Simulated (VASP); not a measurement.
Wanted: the native input for a VASP 6.6.1 run.

```
Task                   : single point
Functional             : PBEsol
Potentials or basis    : VASP PAW PBE potentials, release 64 (Ga_d)
Cutoff                 : 500 eV
k mesh                 : 10 × 10 × 6
Occupations            : fermi-dirac, width 0.1 eV
Spin                   : no spin polarisation
Dipole correction      : no
Further INCAR settings : ALGO = Normal; EDIFF = 1e-06; NBANDS = 20
```

The structure of Ga lies in POSCAR:

```
Ga
1.0
    2.7171009416      0.0000000000      0.0000000000
   -1.3585504708      2.3530784400      0.0000000000
    0.0000000000      0.0000000000      4.5409880012
Ga
2
Direct
    0.3333333333      0.6666666667      0.2500000000
    0.6666666667      0.3333333333      0.7500000000
```

This isn't the form of Ga at room conditions, which is orthorhombic.

One way to write it, as run:

INCAR

```
SYSTEM = Ga
PREC = Accurate
ENCUT = 500
EDIFF = 1E-6
ISMEAR = -1
SIGMA = 0.1
LREAL = .FALSE.
LASPH = .TRUE.
NELM = 120
ALGO = Normal
ISIF = 2
LWAVE = .FALSE.
LCHARG = .FALSE.
GGA = PS
NBANDS = 20
GGA_COMPAT = .FALSE.
```

KPOINTS

```
regular mesh
0
G
  10 10 6
  0 0 0
```

Potentials or basis: VASP PAW PBE potentials, release 64 (Ga_d).

The run is started by

```bash
$ cat potpaw_PBE.64/Ga_d/POTCAR > POTCAR
$ mpirun -np 1 vasp_std > vasp.out
```

Results of the run:

| Property | Result |
| --- | --- |
| Pressure | 20.2 GPa |
| Band gap on the k mesh | zero (bands 13 and 14 overlap by 8.51 eV) |

Caveat: the cell stands under pressure; the PAW data sets were made with another functional, which shifts forces and pressure a little.

It took 21 s on 1 thread of Intel(R) Xeon(R) Processor (Emerald Rapids), with other jobs on the host, peak memory 0.15 GiB.
